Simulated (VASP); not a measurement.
# Sn2TeO3 (I4/mmm) in VASP: notebook

The runs below take Sn2TeO3 through single point, with PBE.

All numbers are computed with VASP 6.6.1; they aren't measurements. Logs are shortened: lines on timing, memory, paths and dates and some standing lists are left out, and cuts for length are marked.

**1. The cell of the first run**

It takes space group I4/mmm (No. 139, tetragonal). Conventional cell: a = 4.572 Å, b = 4.572 Å, c = 9.775 Å, α = 90.00°, β = 90.00°, γ = 90.00°. Within 3.4 Å of Sn (site symmetry -4m2) lie 6 O at 2.44 to 3.35 Å and 4 Sn at 3.23 Å and 4 Te at 3.35 Å. Within 3.0 Å of Te (site symmetry 4/mmm) lie 4 O at 2.29 Å. O (site symmetry mmm) has 2 Te at 2.29 Å and 2 O at 2.29 Å and 2 Sn at 2.44 Å within 3.0 Å. Within 3.0 Å of O (site symmetry 4/mmm) lie 4 O at 2.29 Å.

The cell was generated, and may not be a known phase.

**2. Single point, PBE**

Input file INCAR:

```
SYSTEM = Sn2TeO3
PREC = Accurate
ENCUT = 600
EDIFF = 1E-6
ISMEAR = 0
SIGMA = 0.15
LREAL = .False.
LASPH = .True.
NELM = 120
ALGO = Normal
ISIF = 2
LWAVE = .False.
LCHARG = .False.
GGA = PE
NBANDS = 35
GGA_COMPAT = .False.
```

Input file KPOINTS:

```
Automatic mesh
0
Gamma
  3 3 3
  0 0 0
```

Input file POSCAR:

```
Sn2TeO3
1.0
   -2.2860573081      2.2860573081      4.8876756873
    2.2860573081     -2.2860573081      4.8876756873
    2.2860573081      2.2860573081     -4.8876756873
Sn Te O
2 1 3
Direct
    0.7500000000      0.2500000000      0.5000000000
    0.2500000000      0.7500000000      0.5000000000
    0.5000000000      0.5000000000      0.0000000000
    0.5000000000      0.0000000000      0.5000000000
    0.0000000000      0.5000000000      0.5000000000
    0.0000000000      0.0000000000      0.0000000000
```

Potentials or basis: VASP PAW PBE potentials, release 64 (Sn_d, Te, O).

On the command line:

```bash
> cat potpaw_PBE.64/Sn_d/POTCAR potpaw_PBE.64/Te/POTCAR potpaw_PBE.64/O/POTCAR > POTCAR
> mpirun -np 1 vasp_std > vasp.out
```

OUTCAR:

```text
SYSTEM = Sn2TeO3
   PREC = Accurate
   ENCUT = 600
   EDIFF = 1E-6
   ISMEAR = 0
   LREAL = .False.
   LASPH = .True.
   NELM = 120
   ISIF = 2
   GGA = PE

 ion  position               nearest neighbor table
   1  0.750  0.250  0.500-   4 2.44   5 2.44   2 3.23   2 3.23   2 3.23   2 3.23   3 3.35   3 3.35
                             3 3.35   3 3.35
   2  0.250  0.750  0.500-   4 2.44   5 2.44   1 3.23   1 3.23   1 3.23   1 3.23   3 3.35   3 3.35
                             3 3.35   3 3.35
   3  0.500  0.500  0.000-   4 2.29   5 2.29   4 2.29   5 2.29   2 3.35   1 3.35   1 3.35   2 3.35
                             2 3.35   1 3.35   1 3.35   2 3.35
   4  0.500  0.000  0.500-   3 2.29   3 2.29   1 2.44   2 2.44
   5  0.000  0.500  0.500-   3 2.29   3 2.29   1 2.44   2 2.44
   6  0.000  0.000  0.000-

  LATTYP: Found a body centered tetragonal cell.
 ALAT       =     4.5721146162
 C/A-ratio  =     2.1380372530

  Lattice vectors:

 A1 = (  -2.2860573081,   2.2860573081,   4.8876756873)
 A2 = (   2.2860573081,  -2.2860573081,   4.8876756873)
 A3 = (   2.2860573081,   2.2860573081,  -4.8876756873)

Analysis of symmetry for initial positions (statically):
=====================================================================
 Subroutine PRICEL returns:
 Original cell was already a primitive cell.

 Routine SETGRP: Setting up the symmetry group for a
 body centered tetragonal supercell.

 Subroutine GETGRP returns: Found 16 space group operations
 (whereof 16 operations were pure point group operations)
 out of a pool of 16 trial point group operations.

The static configuration has the point symmetry D_4h.

Analysis of symmetry for dynamics (positions and initial velocities):
=====================================================================
 Subroutine PRICEL returns:
 Original cell was already a primitive cell.

 Routine SETGRP: Setting up the symmetry group for a
 body centered tetragonal supercell.

 Subroutine GETGRP returns: Found 16 space group operations
 (whereof 16 operations were pure point group operations)
 out of a pool of 16 trial point group operations.

The dynamic configuration has the point symmetry D_4h.

 Subroutine INISYM returns: Found 16 space group operations
 (whereof 16 operations are pure point group operations),
 and found     1 'primitive' translations

----------------------------------------------------------------------------------------

                                     Primitive cell

  volume of cell :     102.1731

  direct lattice vectors                    reciprocal lattice vectors
    -2.286057308  2.286057308  4.887675687     0.000000000  0.218717177  0.102298113
     2.286057308 -2.286057308  4.887675687     0.218717177  0.000000000  0.102298113
     2.286057308  2.286057308 -4.887675687     0.218717177  0.218717177  0.000000000

  length of vectors
     5.860161231  5.860161231  5.860161231     0.241458293  0.241458293  0.309312797

  position of ions in fractional coordinates (direct lattice)
     0.750000000  0.250000000  0.500000000
     0.250000000  0.750000000  0.500000000
     0.500000000  0.500000000  0.000000000
     0.500000000  0.000000000  0.500000000
     0.000000000  0.500000000  0.500000000
     0.000000000  0.000000000  0.000000000

  ion indices of the primitive-cell ions
   primitive index   ion index
                 1           1
                 2           2
                 3           3
                 4           4
                 5           5
                 6           6

----------------------------------------------------------------------------------------

 KPOINTS: Automatic mesh

Automatic generation of k-mesh.
 Grid dimensions read from file:
 generate k-points for:    3    3    3

 Generating k-lattice:

  Cartesian coordinates                     Fractional coordinates (reciprocal lattice)
     0.000000000  0.072905726  0.034099371     0.333333333  0.000000000  0.000000000
     0.072905726  0.000000000  0.034099371     0.000000000  0.333333333  0.000000000
     0.072905726  0.072905726  0.000000000     0.000000000  0.000000000  0.333333333

  Length of vectors
     0.080486098  0.080486098  0.103104266

  Shift w.r.t. Gamma in fractional coordinates (k-lattice)
     0.000000000  0.000000000  0.000000000

 Subroutine IBZKPT returns following result:
 ===========================================

 Found      6 irreducible k-points:

 Following reciprocal coordinates:
            Coordinates               Weight
  0.000000  0.000000  0.000000      1.000000
  0.333333  0.000000 -0.000000      8.000000
  0.333333  0.333333 -0.000000      8.000000
 -0.333333  0.333333  0.000000      4.000000
 -0.333333  0.333333  0.333333      4.000000
 -0.333333 -0.333333  0.333333      2.000000
   k-points           NKPTS =      6   k-points in BZ     NKDIM =      6   number of bands    NBANDS=     35
   number of dos      NEDOS =    301   number of ions     NIONS =      6
   total plane-waves  NPLWV = 110592
   dimension x,y,z NGX =    48 NGY =   48 NGZ =   48
   dimension x,y,z NGXF=    96 NGYF=   96 NGZF=   96
   ions per type =               2   1   3
   NGX,Y,Z   is equivalent  to a cutoff of  13.62, 13.62, 13.62 a.u.
   NGXF,Y,Z  is equivalent  to a cutoff of  27.23, 27.23, 27.23 a.u.
 SYSTEM =  Sn2TeO3
   PREC   = accura    normal or accurate (medium, high low for compatibility)
   ISTART =      0    job   : 0-new  1-cont  2-samecut
   ICHARG =      2    charge: 1-file 2-atom 10-const
   ISPIN  =      1    spin polarized calculation?
   LNONCOLLINEAR =      F non collinear calculations
   LSORBIT =      F    spin-orbit coupling
   LASPH  =      T    aspherical Exc in radial PAW
   ENCUT  =  600.0 eV  44.10 Ry    6.64 a.u.  11.70 11.70 11.70*2*pi/ulx,y,z
   NELM   =    120;   NELMIN=  2; NELMDL= -5     # of ELM steps
   EDIFF  = 0.1E-05   stopping-criterion for ELM
   LREAL  =      F    real-space projection
   EDIFFG = 0.1E-04   stopping-criterion for IOM
   NSW    =      0    number of steps for IOM
   IBRION =     -1    ionic relax: 0-MD 1-quasi-New 2-CG
   NFREE  =      0    steps in history (QN), initial steepest desc. (CG)
   ISIF   =      2    stress and relaxation
   ISYM   =      2    0-nonsym 1-usesym 2-fastsym
   POTIM  = 0.5000    time-step for ionic-motion
   TEBEG  =    0.0;   TEEND  =   0.0 temperature during run
   PSTRESS=    0.0 pullay stress
   NELECT =      52.0000    total number of electrons
   NUPDOWN=      -1.0000    fix difference up-down
   EMIN   =  10.00;   EMAX   =-10.00  energy-range for DOS
   EFERMI =   0.00;   METHOD = LEGACY
   ISMEAR =     0;   SIGMA  =   0.15  broadening in eV -4-tet -1-fermi 0-gaus
   EFERMI_NEDOS =   21; number of points for ismear=-14 and -15
   IALGO  =     38    algorithm
   IMIX   =      4    mixing-type and parameters
     AMIX     =   0.40;   BMIX     =  1.00
     AMIX_MAG =   1.60;   BMIX_MAG =  1.00
  volume/ion in A,a.u.               =      17.03       114.92
  Fermi-wavevector in a.u.,A,eV,Ry     =   1.307065  2.469994 23.244439  1.708418
  Thomas-Fermi vector in A             =   2.437824
   LORBIT       =      0    0 simple, 1 ext, 2 COOP (PROOUT), +10 PAW based schemes
   GGA     = PE    functional components
   LHFCALC =     F    Hartree Fock is set to
   AEXX    =    0.0000 exact exchange contribution
   IVDW    =     0    specifies the selected vdW correction
   LEPSILON=     F    determine dielectric tensor
   LRPA    =     F    only Hartree local field effects (RPA)
 non-spin polarized calculation
 Gauss-broadening in eV      SIGMA  =   0.15
  energy-cutoff  :      600.00
  volume of cell :      102.17
 maximum number of plane-waves:      3427
   NGX = 23   NGY = 23   NGZ = 23

 number of electron      52.0000006 magnetization

 Free energy of the ion-electron system (eV)
  ---------------------------------------------------
  ext. energy  EPLUGINS =         0.00000000
  ---------------------------------------------------
  free energy    TOTEN  =       -25.25780168 eV

  energy without entropy =      -25.18996658  energy(sigma->0) =      -25.22388413

 E-fermi :   6.9234     XC(G=0): -10.6899

 val. band max:        6.8950717628   @ k =   0.3333   0.0000  -0.0000
 cond. band min:       7.1195293976   @ k =   0.0000   0.0000   0.0000
 fundamental gap:      0.2244576348
 Fermi energy:         6.9233741867

 k-point     1 :       0.0000    0.0000    0.0000
  band No.  band energies     occupation
      1     -14.4736      2.00000
      2     -14.4383      2.00000
      3     -14.3404      2.00000
      4     -14.3230      2.00000
      5     -14.3230      2.00000
      6     -14.2565      2.00000
[... 27 lines left out ...]
     34      13.4563      0.00000
     35      14.0480      0.00000

 k-point     2 :       0.3333    0.0000   -0.0000
  band No.  band energies     occupation
      1     -14.4108      2.00000
      2     -14.3627      2.00000
      3     -14.3102      2.00000
      4     -14.3059      2.00000
      5     -14.3030      2.00000
      6     -14.2982      2.00000
[... 27 lines left out ...]
     34      12.5359      0.00000
     35      14.4937      0.00000

 k-point     3 :       0.3333    0.3333   -0.0000
  band No.  band energies     occupation
      1     -14.3980      2.00000
      2     -14.3835      2.00000
      3     -14.3291      2.00000
      4     -14.3169      2.00000
      5     -14.2804      2.00000
      6     -14.2711      2.00000
[... 27 lines left out ...]
     34      13.8162      0.00000
     35      15.1042      0.00000

 k-point     4 :      -0.3333    0.3333    0.0000
  band No.  band energies     occupation
      1     -14.4423      2.00000
      2     -14.3367      2.00000
      3     -14.3337      2.00000
      4     -14.3121      2.00000
      5     -14.2980      2.00000
      6     -14.2798      2.00000
[... 27 lines left out ...]
     34      14.3470      0.00000
     35      15.3559      0.00000

 k-point     5 :      -0.3333    0.3333    0.3333
  band No.  band energies     occupation
      1     -14.3646      2.00000
      2     -14.3626      2.00000
      3     -14.3350      2.00000
      4     -14.3058      2.00000
      5     -14.3036      2.00000
      6     -14.3032      2.00000
[... 27 lines left out ...]
     34      12.9605      0.00000
     35      14.0844      0.00000

 k-point     6 :      -0.3333   -0.3333    0.3333
  band No.  band energies     occupation
      1     -14.4383      2.00000
      2     -14.3937      2.00000
      3     -14.3415      2.00000
      4     -14.3202      2.00000
      5     -14.3202      2.00000
      6     -14.3130      2.00000
[... 27 lines left out ...]
     34      12.6764      0.00000
     35      14.1301      0.00000

------------------------ aborting loop because EDIFF is reached ----------------------------------------

  FORCE on cell =-STRESS in cart. coord.  units (eV):
  Direction    XX          YY          ZZ          XY          YZ          ZX
  --------------------------------------------------------------------------------------
  -------------------------------------------------------------------------------------
  Total       -0.3909054     -0.3909054     -0.3549868      0.0000000      0.0000000      0.0000000
  in kB       -6.1297910     -6.1297910     -5.5665506      0.0000000      0.0000000      0.0000000
  external PRESSURE =      -5.9420442 kB  Pullay stress =       0.0000000 kB

 VOLUME and BASIS-vectors are now :
 -----------------------------------------------------------------------------
  energy-cutoff  :      600.00
  volume of cell :      102.17
      direct lattice vectors                 reciprocal lattice vectors
    -2.286057308  2.286057308  4.887675687     0.000000000  0.218717177  0.102298113
     2.286057308 -2.286057308  4.887675687     0.218717177  0.000000000  0.102298113
     2.286057308  2.286057308 -4.887675687     0.218717177  0.218717177  0.000000000

 POSITION                                       TOTAL-FORCE (eV/Angst)
 -----------------------------------------------------------------------------------
      0.00000      2.28606      2.44384         0.000000      0.000000      0.000000
      2.28606      0.00000      2.44384        -0.000000     -0.000000     -0.000000
      0.00000      0.00000      4.88768         0.000000      0.000000      0.000000
      0.00000      2.28606      0.00000         0.000000      0.000000      0.000000
      2.28606      0.00000      0.00000         0.000000      0.000000      0.000000
      0.00000      0.00000      0.00000         0.000000      0.000000      0.000000
 -----------------------------------------------------------------------------------
    total drift:                               -0.000000     -0.000000      0.000000

  FREE ENERGIE OF THE ION-ELECTRON SYSTEM (eV)
  ---------------------------------------------------
  free  energy   TOTEN  =       -25.2578016786 eV

  energy  without entropy=      -25.1899665788  energy(sigma->0) =      -25.22388413
```

Wall time 49 s (1 thread of Intel Xeon Platinum 8259CL at 2.50GHz (Skylake/Cascade Lake), shared host); peak memory 0.33 GiB.

What came out:

```
Free energy            : -25.2578 eV
Pressure               : -0.6 GPa
Band gap on the k mesh : zero (bands 26 and 27 overlap by 0.65 eV)
```

Levels at points of the mesh, in eV from the Fermi level:
```
           k point  band 23  band 24  band 25  band 26  band 27  band 28  band 29  band 30
(0.00, 0.00, 0.00)    -1.13    -1.13    -0.45     0.20     1.19     1.19     4.04     4.04
```

Caveat: the k points lie up to 0.51 Å⁻¹ apart, too coarse for converged energies and pressures of a metal; semilocal functionals underestimate gaps, and a narrow one can read as zero; spin-orbit coupling is left out, which moves the levels of the heavy elements.

[end of part 1 of 2]

The gap in the log of VASP goes by the Fermi energy; the results here count the filled bands.